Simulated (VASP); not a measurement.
**HfO2: single point with PBEsol**

The system is HfO2.

```xyz
12
Lattice="5.2282 0.0000 0.0000 0.0000 5.0174 0.0000 0.0000 0.0000 5.0413" Properties=species:S:1:pos:R:3 pbc="T T T"
Hf    0.1720    1.3424    1.2215
Hf    2.4421    1.3424    3.7421
Hf    2.7861    3.6750    1.2215
Hf    5.0562    3.6750    3.7421
O     1.9239    0.3597    1.9153
O     0.6902    0.3597    4.4360
O     3.8374    2.3065    2.4742
O     4.0050    2.3065    4.9949
O     1.3909    2.7109    4.9949
O     1.2233    2.7109    2.4742
O     4.5380    4.6576    1.9153
O     3.3043    4.6576    4.4360
```

```json
{"Program": "VASP 6.6.1", "Task": "single point", "Functional": "PBEsol", "Potentials or basis": "VASP PAW PBE potentials, release 64 (Hf_pv, O)", "Cutoff": "520 eV", "k mesh": "4 × 4 × 4", "Occupations": "gaussian, width 0.01 eV", "Spin": "no spin polarisation", "Dipole correction": "no", "Further INCAR settings": "ALGO = Normal; EDIFF = 1e-06; NBANDS = 56"}
```

- Pressure: -3.1 GPa
- Largest force: 0.061 eV/Å
- Band gap on the k mesh: 4.34 eV (least direct gap 4.54 eV)

Forces on the atoms (eV/Å):
```
Hf   0.045  0.006 -0.041
Hf  -0.045  0.006 -0.041
Hf   0.045 -0.006 -0.041
Hf  -0.045 -0.006 -0.041
O   -0.025 -0.005  0.017
O    0.025 -0.005  0.017
O   -0.009  0.036  0.023
O    0.009  0.036  0.023
O    0.009 -0.036  0.023
O   -0.009 -0.036  0.023
O   -0.025  0.005  0.017
O    0.025  0.005  0.017
```

Stress tensor (GPa, compression positive):
```
-3.24  0.00  0.00
 0.00 -3.12  0.00
 0.00  0.00 -3.07
```

Levels at points of the mesh, in eV from the valence-band top:
```
           k point  band 40  band 41  band 42  band 43  band 44  band 45  band 46  band 47  band 48  band 49
(0.00, 0.00, 0.00)    -0.98    -0.73    -0.21    -0.09     0.00     4.81     5.08     5.20     5.62     5.75
(0.50, 0.00, 0.00)    -0.77    -0.71    -0.71    -0.41    -0.41     5.09     5.09     5.52     5.52     5.67
(0.00, 0.50, 0.00)    -0.86    -0.83    -0.42    -0.19    -0.13     4.42     4.77     4.86     5.49     5.51
(0.50, 0.50, 0.00)    -1.05    -0.66    -0.66    -0.48    -0.48     4.59     4.59     5.04     5.04     5.58
(0.00, 0.00, 0.50)    -0.97    -0.36    -0.36    -0.28    -0.28     4.52     4.52     5.21     5.21     6.03
(0.50, 0.00, 0.50)    -1.44    -0.71    -0.71    -0.71    -0.71     5.08     5.08     5.08     5.08     6.12
(0.00, 0.50, 0.50)    -1.46    -1.03    -1.03    -0.38    -0.38     4.44     4.44     4.81     4.81     5.96
(0.50, 0.50, 0.50)    -1.53    -0.86    -0.86    -0.86    -0.86     4.57     4.57     4.57     4.57     5.84
```

Wall time 3.5 min on 1 thread of Intel(R) Xeon(R) Platinum 8375C CPU @ 2.90GHz (Ice Lake), with other jobs on the host, peak memory 0.32 GiB.

Caveat: the cell stands under tension; the PAW data sets were made with another functional, which shifts forces and pressure a little; spin-orbit coupling is left out, which moves the levels of the heavy elements. A k mesh can miss the band edges.
